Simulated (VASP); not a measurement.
# C18F in VASP: further runs

C18F is run at these levels: PBE; tasks: single point.

Everything below comes from runs of VASP 6.6.1. Logs are shortened: lines on timing, memory, paths and dates and some standing lists are left out, and cuts for length are marked.

## 1. The cell of the first run

The cell holds a slab with vacuum, 19 atoms: a = 7.398 Å, b = 7.398 Å, c = 13.000 Å, α = 90.00°, β = 90.00°, γ = 120.00°.

## 2. Single point, PBE, collinear spin, zero start

Input file INCAR:

```
SYSTEM = C18F
PREC = Accurate
ENCUT = 520
EDIFF = 1E-6
ISMEAR = 0
SIGMA = 0.05
LREAL = .False.
LASPH = .True.
NELM = 200
ALGO = Normal
ISIF = 2
LWAVE = .False.
LCHARG = .False.
ISPIN = 2
MAGMOM = 0 0 0 0 0 0 0 0 0 0 0 0 0 0 0 0 0 0 0
LORBIT = 11
GGA = PE
NBANDS = 58
GGA_COMPAT = .False.
NELMDL = -8
```

Input file KPOINTS:

```
regular mesh
0
Gamma
  2 2 1
  0 0 0
```

Input file POSCAR:

```
C18F
1.0
    7.3980000000      0.0000000000      0.0000000000
   -3.6990000000      6.4068560000      0.0000000000
    0.0000000000      0.0000000000     13.0000000000
C F
18 1
Direct
    0.0042688833      0.0035296564      0.0687380000
    0.2269219784      0.1152573119      0.0720936154
    0.0042633333      0.3366304784      0.0687483077
    0.2269197766      0.4475575852      0.0720859231
    0.0047970775      0.6703521977      0.0731842308
    0.2265700448      0.7812390352      0.0727347692
    0.3374500706      0.0030099006      0.0732127692
    0.5602086174      0.1152493516      0.0720816154
    0.3357435081      0.3358108876      0.0774056923
    0.5598997626      0.4479136100      0.1025264615
    0.3374503913      0.6703465787      0.0732021538
    0.5602140179      0.7808730210      0.0720771538
    0.6711356776      0.0035176380      0.0687511538
    0.8932232102      0.1145591535      0.0684054615
    0.6719660593      0.3358147897      0.0773755385
    0.8925420223      0.4475674184      0.0720666923
    0.6719818022      0.6720584948      0.0773680000
    0.8925585250      0.7808905023      0.0720576923
    0.5600472075      0.4480362911      0.2235775385
```

Potentials or basis: VASP PAW PBE potentials, release 64 (C, F).

The run is started by

```console
$ cat potpaw_PBE.64/C/POTCAR potpaw_PBE.64/F/POTCAR > POTCAR
$ mpirun -np 1 vasp_std > vasp.out
```

OUTCAR:

```text
SYSTEM = C18F
   PREC = Accurate
   ENCUT = 520
   EDIFF = 1E-6
   ISMEAR = 0
   LREAL = .False.
   LASPH = .True.
   NELM = 200
   ISIF = 2
   ISPIN = 2
   LORBIT = 11
   GGA = PE
   NELMDL = -8

 ion  position               nearest neighbor table
   1  0.004  0.004  0.069-  14 1.42  18 1.43   2 1.43
   2  0.227  0.115  0.072-   9 1.41   1 1.43   7 1.43
   3  0.004  0.337  0.069-  14 1.42   4 1.43  16 1.43
   4  0.227  0.448  0.072-   9 1.41   3 1.43  11 1.43
   5  0.005  0.670  0.073-   6 1.42  18 1.43  16 1.43
   6  0.227  0.781  0.073-   7 1.42  11 1.42   5 1.42
   7  0.337  0.003  0.073-   6 1.42   8 1.43   2 1.43
   8  0.560  0.115  0.072-  15 1.41  13 1.43   7 1.43
   9  0.336  0.336  0.077-   2 1.41   4 1.41  10 1.47
  10  0.560  0.448  0.103-   9 1.47  17 1.47  15 1.47  19 1.57
  11  0.337  0.670  0.073-   6 1.42  12 1.43   4 1.43
  12  0.560  0.781  0.072-  17 1.41  13 1.43  11 1.43
  13  0.671  0.004  0.069-  14 1.42  12 1.43   8 1.43
  14  0.893  0.115  0.068-   3 1.42   1 1.42  13 1.42
  15  0.672  0.336  0.077-   8 1.41  16 1.41  10 1.47
  16  0.893  0.448  0.072-  15 1.41   3 1.43   5 1.43
  17  0.672  0.672  0.077-  18 1.41  12 1.41  10 1.47
  18  0.893  0.781  0.072-  17 1.41   1 1.43   5 1.43
  19  0.560  0.448  0.224-  10 1.57

  LATTYP: Found a hexagonal cell.
 ALAT       =     7.3980000000
 C/A-ratio  =     1.7572316842

  Lattice vectors:

 A1 = (   7.3980000000,   0.0000000000,   0.0000000000)
 A2 = (  -3.6990000000,   6.4068560000,   0.0000000000)
 A3 = (   0.0000000000,   0.0000000000,  13.0000000000)

Analysis of symmetry for initial positions (statically):
=====================================================================
 Subroutine PRICEL returns:
 Original cell was already a primitive cell.

 Routine SETGRP: Setting up the symmetry group for a
 hexagonal supercell.

 Subroutine GETGRP returns: Found  1 space group operations
 (whereof  1 operations were pure point group operations)
 out of a pool of 24 trial point group operations.

The static configuration has the point symmetry C_1 .

Analysis of symmetry for dynamics (positions and initial velocities):
=====================================================================
 Subroutine PRICEL returns:
 Original cell was already a primitive cell.

 Routine SETGRP: Setting up the symmetry group for a
 hexagonal supercell.

 Subroutine GETGRP returns: Found  1 space group operations
 (whereof  1 operations were pure point group operations)
[... 172 lines left out ...]
 Free energy of the ion-electron system (eV)
  ---------------------------------------------------
  ext. energy  EPLUGINS =         0.00000000
  ---------------------------------------------------
  free energy    TOTEN  =      -168.48087184 eV

  energy without entropy =     -168.48087184  energy(sigma->0) =     -168.48087184

 E-fermi :  -2.6977     XC(G=0):  -3.5049

 val. band max:       -3.0266741196   @ k =   0.5000   0.0000   0.0000
 cond. band min:      -2.3452760151   @ k =   0.0000   0.0000   0.0000
 fundamental gap:      0.6813981045
 Fermi energy:        -2.6976734394

 spin component 1

 k-point     1 :       0.0000    0.0000    0.0000
  band No.  band energies     occupation
      1     -25.6467      1.00000
      2     -21.7956      1.00000
      3     -19.3312      1.00000
      4     -19.3306      1.00000
      5     -19.3231      1.00000
      6     -19.2466      1.00000
[... 205 lines left out ...]
     50       3.9573      0.00000
     51       3.9672      0.00000
 Fermi energy:        -2.6976734394

 spin component 2

 k-point     1 :       0.0000    0.0000    0.0000
  band No.  band energies     occupation
      1     -25.6467      1.00000
      2     -21.7956      1.00000
      3     -19.3312      1.00000
      4     -19.3306      1.00000
      5     -19.3231      1.00000
      6     -19.2466      1.00000
[... 205 lines left out ...]
     50       3.9572      0.00000
     51       3.9672      0.00000
 [bands above 51 left out]

------------------------ aborting loop because EDIFF is reached ----------------------------------------

  FORCE on cell =-STRESS in cart. coord.  units (eV):
  Direction    XX          YY          ZZ          XY          YZ          ZX
  --------------------------------------------------------------------------------------
  -------------------------------------------------------------------------------------
  Total        0.0293281      0.0386257      0.0261277      0.0015504     -0.0033612     -0.0006751
  in kB        0.0762591      0.1004348      0.0679374      0.0040314     -0.0087399     -0.0017554
  external PRESSURE =       0.0815438 kB  Pullay stress =       0.0000000 kB

 VOLUME and BASIS-vectors are now :
 -----------------------------------------------------------------------------
  energy-cutoff  :      520.00
  volume of cell :      616.17
      direct lattice vectors                 reciprocal lattice vectors
     7.398000000  0.000000000  0.000000000     0.135171668  0.078041398  0.000000000
    -3.699000000  6.406856000  0.000000000     0.000000000  0.156082796  0.000000000
     0.000000000  0.000000000 13.000000000     0.000000000  0.000000000  0.076923077

 POSITION                                       TOTAL-FORCE (eV/Angst)
 -----------------------------------------------------------------------------------
      0.01852      0.02261      0.89359         0.002308      0.000808      0.004702
      1.25243      0.73844      0.93722         0.000073     -0.006920     -0.004787
     -1.21366      2.15674      0.89373        -0.000249      0.005119      0.003202
      0.02324      2.86744      0.93712        -0.005247      0.004035     -0.003731
     -2.44414      4.29485      0.95140         0.010653      0.004578     -0.001040
     -1.21364      5.00529      0.94555        -0.000847     -0.001794      0.000856
[... 11 lines left out ...]
      3.71463      5.00305      0.93675         0.001032     -0.003010     -0.003403
      2.48594      2.87050      2.90651        -0.001316     -0.001831      0.117993
 -----------------------------------------------------------------------------------
    total drift:                                0.000344     -0.000334     -0.001337

  FREE ENERGIE OF THE ION-ELECTRON SYSTEM (eV)
  ---------------------------------------------------
  free  energy   TOTEN  =      -168.4808718407 eV

  energy  without entropy=     -168.4808718407  energy(sigma->0) =     -168.48087184

 total charge

# of ion       s       p       d       tot
------------------------------------------
    1        0.865   1.774   0.000   2.639
    2        0.865   1.778   0.000   2.642
    3        0.865   1.774   0.000   2.639
    4        0.865   1.777   0.000   2.642
    5        0.861   1.788   0.000   2.649
    6        0.864   1.784   0.000   2.648
[... 11 lines left out ...]
   18        0.865   1.778   0.000   2.642
   19        1.753   4.292   0.000   6.045
--------------------------------------------------
tot         17.265  36.227   0.000  53.492

 magnetization (x)

# of ion       s       p       d       tot
------------------------------------------
    1       -0.000  -0.000   0.000  -0.000
    2        0.000   0.000   0.000   0.000
    3        0.000   0.000   0.000   0.000
    4       -0.000  -0.000   0.000  -0.000
    5       -0.000   0.000   0.000   0.000
    6       -0.000  -0.000   0.000  -0.000
[... 11 lines left out ...]
   18       -0.000   0.000   0.000  -0.000
   19       -0.000  -0.000   0.000  -0.000
--------------------------------------------------
tot         -0.000  -0.000   0.000  -0.000
```

Wall time 18 min (1 thread of Intel Xeon 8259CL, shared host); peak memory 0.95 GiB.

Results:

| Item | Value |
| --- | --- |
| Free energy | -168.4809 eV |
| Largest force | 0.118 eV/Å |
| Net moment | 0.00 μB per cell |
| Valence electrons inside the program's atomic spheres | C 2.64, 2.65, 2.51 (each value once); F 6.04 |

Forces on the atoms (eV/Å):
```
C    0.002  0.001  0.005
C    0.000 -0.007 -0.005
C    0.000  0.005  0.003
C   -0.005  0.004 -0.004
C    0.011  0.005 -0.001
C   -0.001 -0.002  0.001
C   -0.002 -0.014 -0.002
C    0.006 -0.003 -0.004
C   -0.007  0.002 -0.005
C    0.006 -0.001 -0.088
C   -0.012  0.002 -0.002
C    0.002  0.002 -0.004
C   -0.001  0.002  0.003
C   -0.002 -0.001  0.000
C    0.004  0.001 -0.003
C    0.003  0.002 -0.004
C   -0.003  0.007 -0.005
C    0.001 -0.003 -0.003
F   -0.001 -0.002  0.118
```

Caveat: the k points lie up to 0.49 Å⁻¹ apart; there is no dipole correction, which matters where the two faces differ; no moment was typed at the start, so none could form.

## 3. Single point, PBE, collinear spin, zero start

Input file INCAR:

```
SYSTEM = C18F
PREC     = Accurate       ! precision mode
ENCUT    = 520            ! plane-wave cutoff, eV
EDIFF    = 1E-6           ! SCF threshold, eV
ISMEAR   = 0              ! smearing method
SIGMA    = 0.05           ! smearing width, eV
LREAL    = .FALSE.        ! projectors in reciprocal space
LASPH    = .TRUE.         ! aspherical terms in the spheres
NELM     = 200            ! most SCF steps
ALGO     = Normal         ! electronic algorithm
ISIF     = 2              ! what is computed and relaxed
LWAVE    = .FALSE.        ! write WAVECAR
LCHARG   = .FALSE.        ! write CHGCAR
ISPIN    = 2              ! spin polarisation
MAGMOM   = 0 0 0 0 0 0 0 0 0 0 0 0 0 0 0 0 0 0 0 ! initial moments
LORBIT   = 11             ! projections on sites
GGA      = PE             ! functional
NBANDS   = 58             ! bands
GGA_COMPAT= .FALSE.      
NELMDL   = -8
```

Input file KPOINTS:

```
Automatic mesh
0
G
  2 2 1
  0 0 0
```

Input file POSCAR:

```
C18F
1.0
    7.3980000000      0.0000000000      0.0000000000
   -3.6990000000      6.4068560000      0.0000000000
    0.0000000000      0.0000000000     13.0000000000
C F
18 1
Direct
    0.0079587716      0.0096655832      0.0720972308
    0.2285078748      0.1186018540      0.0774654615
    0.0077990334      0.3428538116      0.0721524615
    0.2283936536      0.4547427006      0.0776058462
    0.0071373917      0.6758854889      0.0684776154
    0.2292275356      0.7870295508      0.0688211538
    0.3400830716      0.0096354593      0.0720489231
    0.5628940340      0.1200765243      0.0730726154
    0.3407627405      0.3427993387      0.1025273077
    0.5648269536      0.4547761024      0.0772623077
    0.3401404062      0.6753210935      0.0721417692
    0.5629177420      0.7874626806      0.0731143846
    0.6738123377      0.0092543051      0.0726132308
    0.8955552673      0.1200751195      0.0731572308
    0.6734994721      0.3428534994      0.0719461538
    0.8961505192      0.4538655153      0.0687689231
    0.6735947541      0.6753619872      0.0719829231
    0.8962087573      0.7870579579      0.0687586154
    0.3420250039      0.3428956418      0.2236785385
```

Potentials or basis: VASP PAW PBE potentials, release 64 (C, F).

The run is started by

```console
$ cat potpaw_PBE.64/C/POTCAR potpaw_PBE.64/F/POTCAR > POTCAR
$ mpirun -np 1 vasp_std > vasp.out
```

Run time: 23 min. Hardware: 1 thread of Intel Xeon 8259CL, shared host; peak memory 0.95 GiB.

It converged, with:

- Free energy: -168.4808 eV
- Largest force: 0.111 eV/Å
- Net moment: 0.00 μB per cell
- Valence electrons inside the program's atomic spheres: C 2.64, 2.65, 2.51 (each value once); F 6.04

Forces in eV/Å, atoms in the order of the input:
```
C   -0.025  0.011  0.001
C    0.000 -0.011 -0.012
C    0.008  0.015  0.002
C    0.013 -0.007 -0.011
C    0.001  0.023  0.000
C   -0.006 -0.012 -0.002
C    0.028  0.012  0.002
C    0.004  0.007  0.001
C   -0.007 -0.012 -0.080
C   -0.002 -0.001 -0.011
C    0.011 -0.009  0.000
C    0.001  0.025  0.001
C    0.001 -0.017  0.003
C    0.000  0.009  0.000
C   -0.009  0.017  0.000
C    0.002 -0.025  0.000
C   -0.008 -0.014 -0.001
C    0.009 -0.011 -0.001
F   -0.019  0.000  0.109
```

Levels at points of the mesh, in eV from the Fermi level:
Spin up:
| k point | band 37 | band 38 | band 39 | band 40 | band 41 | band 42 | band 43 | band 44 |
| --- | --- | --- | --- | --- | --- | --- | --- | --- |
| (0.00, 0.00, 0.00) | -2.35 | -2.10 | 0.45 | 0.59 | 0.59 | 1.85 | 4.12 | 5.29 |
| (0.50, 0.00, 0.00) | -2.07 | -1.97 | -1.80 | -0.23 | 2.34 | 2.94 | 3.04 | 3.14 |
| (0.00, 0.50, 0.00) | -2.07 | -1.96 | -1.80 | -0.23 | 2.33 | 2.94 | 3.04 | 3.14 |
| (0.50, 0.50, 0.00) | -2.07 | -1.96 | -1.80 | -0.23 | 2.34 | 2.94 | 3.04 | 3.14 |
Spin down:
| k point | band 36 | band 37 | band 38 | band 39 | band 40 | band 41 | band 42 | band 43 | band 44 | band 45 |
| --- | --- | --- | --- | --- | --- | --- | --- | --- | --- | --- |
| (0.00, 0.00, 0.00) | -2.35 | -2.35 | -2.10 | 0.45 | 0.59 | 0.59 | 1.85 | 4.12 | 5.29 | 5.29 |
| (0.50, 0.00, 0.00) | -2.16 | -2.07 | -1.97 | -1.80 | -0.23 | 2.34 | 2.94 | 3.04 | 3.14 | 4.25 |
| (0.00, 0.50, 0.00) | -2.16 | -2.07 | -1.96 | -1.80 | -0.23 | 2.33 | 2.94 | 3.04 | 3.14 | 4.25 |
| (0.50, 0.50, 0.00) | -2.16 | -2.07 | -1.96 | -1.80 | -0.23 | 2.34 | 2.94 | 3.04 | 3.14 | 4.25 |

Caveat: the k points lie up to 0.49 Å⁻¹ apart; there is no dipole correction, which matters where the two faces differ; no moment was typed at the start, so none could form.
